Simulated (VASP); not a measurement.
A run of VASP 6.6.1:

Contents of INCAR:

```
PREC = Accurate ; ENCUT = 600
EDIFF = 1E-7 ; ISMEAR = 1
SIGMA = 0.05 ; LREAL = False
LASPH = True ; NELM = 120
ALGO = Normal ; ISIF = 3
LWAVE = False ; LCHARG = False
GGA = PS ; IBRION = 2
NSW = 80 ; EDIFFG = -0.01
GGA_COMPAT = False ; NELMIN = 4
```

The input KPOINTS:

```
regular mesh
0
Gamma
  7 7 7
```

POSCAR

```
Ba2N
1.0
    2.0145000000      1.1630721173      7.4750000000
   -2.0145000000      1.1630721173      7.4750000000
    0.0000000000     -2.3261442346      7.4750000000
Ba N
2 1
Direct
    0.2664700033      0.2664700033      0.2664700033
    0.7335299967      0.7335299967      0.7335299967
    0.0000000000      0.0000000000      0.0000000000
```

Potentials or basis: VASP PAW PBE potentials, release 64 (Ba_sv, N).

Launch:

```bash
$ cat potpaw_PBE.64/Ba_sv/POTCAR potpaw_PBE.64/N/POTCAR > POTCAR
$ mpirun -np 1 vasp_std > vasp.out
```

Hardware: 1 thread of AMD EPYC 7R43 64-Core Processor (Zen 3), on a shared host.

Q: Estimate the wall time of this run.

A: Run time: 44 min on 1 thread of AMD EPYC 7R43 64-Core Processor (Zen 3), with other jobs on the host, peak memory 0.64 GiB. Counts: scf iterations 105, k points 44, ion steps 12.
